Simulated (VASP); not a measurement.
A run of VASP 6.6.1 is set up as follows.

File INCAR:

```
SYSTEM = PC2
PREC     = Accurate       ! precision mode
ENCUT    = 600            ! plane-wave cutoff, eV
EDIFF    = 1E-7           ! SCF threshold, eV
ISMEAR   = 0              ! smearing method
SIGMA    = 0.1            ! smearing width, eV
LREAL    = .FALSE.        ! projectors in reciprocal space
LASPH    = .TRUE.         ! aspherical terms in the spheres
NELM     = 100            ! most SCF steps
ALGO     = Normal         ! electronic algorithm
ISIF     = 3              ! what is computed and relaxed
LWAVE    = .FALSE.        ! write WAVECAR
LCHARG   = .FALSE.        ! write CHGCAR
GGA      = PE             ! functional
IBRION   = 2              ! ionic algorithm
NSW      = 90             ! ionic steps
EDIFFG   = -0.04          ! ionic threshold
```

Contents of KPOINTS:

```
Automatic mesh
0
G
  4 4 6
  0 0 0
```

File POSCAR:

```
PC2
1.0
    4.8556162900      0.0000000000      0.0000000000
    0.0000000000      5.5906630100      0.0000000000
    0.0000000000      0.0000000000      2.7243034800
P C
2 4
Direct
    0.0000000000      0.0000000000      0.0000000000
    0.5000000000      0.5000000000      0.5000000000
    0.1617000000      0.3727000100      0.0000000000
    0.8383000000      0.6272999900      0.0000000000
    0.6617000000      0.1272999900      0.5000000000
    0.3383000000      0.8727000100      0.5000000000
```

Potentials or basis: VASP PAW PBE potentials, release 64 (P, C).

Launch:

```console
$ cat potpaw_PBE.64/P/POTCAR potpaw_PBE.64/C/POTCAR > POTCAR
$ mpirun -np 1 vasp_std > vasp.out
```

(1) What does it give for the relaxed volume?

(2) What does it give for the band gap on the k mesh?

Answers

(1) 8.10 Å³/atom.

(2) zero (bands 13 and 14 overlap by 5.90 eV).

Caveat: the k points lie up to 0.42 Å⁻¹ apart in the final cell, too coarse for converged energies and pressures of a metal; the volume moved by over 15 % at a fixed basis, so the end points are rough.

The PBE cell relaxation behind this (6 atoms in its input) took 6.7 min of wall time on one MPI rank of Intel Xeon Platinum 8375C (Ice Lake). The host was shared with other jobs.
